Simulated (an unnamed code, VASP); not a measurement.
# One calculation of CeO2, two programs

```xyz
3
Lattice="0.0000 2.7187 2.7187 2.7187 0.0000 2.7187 2.7187 2.7187 0.0000" Properties=species:S:1:pos:R:3 pbc="T T T"
Ce    0.0000    0.0000    0.0000
O     1.3593    1.3593    1.3593
O     4.0780    4.0780    4.0780
```

Alike in both runs: task electric field gradients; functional r2SCAN; k mesh 8 × 8 × 8; occupations gaussian, width 0.05 eV; no spin polarisation.

|  | VASP | unnamed code |
| --- | --- | --- |
| version | VASP 6.6.1 | unnamed code |
| potentials or method | VASP PAW PBE potentials, release 64 (Ce, O) | scalar-relativistic, plane waves, PAW |
| plane-wave cutoff (eV) | 800 | 500 |
| valence electrons in the cell | 24 | 24 |

The unnamed code gave:

```
gap on the k mesh at the Fermi level (eV) : 2.20
least direct gap on the mesh (eV)         : 2.33
pressure (GPa)                            : 0.0
```

**Question.** Which values does VASP return?

**Answer.** gap on the k mesh at the Fermi level (eV): 2.16; least direct gap on the mesh (eV): 2.29; pressure (GPa): -0.1.

VASP's potentials were made for PBE, not for r2SCAN.

Neither program's run includes spin-orbit coupling.

Run times:

- unnamed code: 7.1 s of wall time on 2 threads of an Intel Xeon Platinum 8375C (Ice Lake), started by `dft run input.yaml --threads 2 --pin off --max-ram 5120MiB --backend cpu --events-out ev --progress --plain --runs-dir out`.

Each time is that of a single run on a host shared with other jobs, which can slow it. A time includes anything else that the run computed. The unnamed code was a development build. These times show the scale of the cost.
